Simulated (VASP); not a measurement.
# SrTiO3: single point with PBEsol

The system is SrTiO3.

```
Sr Ti O
1.0
     3.89142    0.00000    0.00000
     0.00000    3.89142    0.00000
     0.00000    0.00000    3.89142
Sr Ti O
1 1 3
Direct
  0.00000 0.00000 0.00000
  0.50000 0.50000 0.50000
  0.50000 0.50000 0.00000
  0.00000 0.50000 0.50000
  0.50000 0.00000 0.50000
```

| Quantity | Value |
| --- | --- |
| Program | VASP 6.6.1 |
| Task | single point |
| Functional | PBEsol |
| Potentials or basis | VASP PAW PBE potentials, release 64 (Sr_sv, Ti_sv, O) |
| Cutoff | 600 eV |
| k mesh | 8 × 8 × 8 |
| Occupations | gaussian, width 0.02 eV |
| Spin | no spin polarisation |

The pressure is 0.5 GPa and the band gap on the k mesh is 1.82 eV (least direct gap 2.17 eV).

Levels at points of the mesh, in eV from the valence-band top:
| k point | band 16 | band 17 | band 18 | band 19 | band 20 | band 21 | band 22 | band 23 | band 24 | band 25 |
| --- | --- | --- | --- | --- | --- | --- | --- | --- | --- | --- |
| (0.00, 0.00, 0.00) | -1.20 | -1.20 | -0.35 | -0.35 | -0.35 | 1.82 | 1.82 | 1.82 | 4.41 | 4.41 |
| (0.50, 0.00, 0.00) | -2.42 | -2.42 | -2.07 | -0.74 | -0.74 | 2.00 | 3.83 | 3.83 | 4.43 | 6.65 |
| (0.50, 0.50, 0.00) | -2.95 | -1.74 | -1.60 | -1.60 | -0.10 | 3.84 | 3.84 | 4.29 | 5.41 | 7.90 |
| (0.50, 0.50, 0.50) | -3.81 | -3.81 | 0.00 | 0.00 | 0.00 | 4.53 | 4.53 | 4.53 | 6.90 | 6.90 |

Run time: 92 s on 1 thread of Intel(R) Xeon(R) Processor (Emerald Rapids), on a shared host, peak memory 0.22 GiB.

Caveat: the PAW data sets were made with another functional, which shifts forces and pressure a little. A k mesh can miss the band edges.
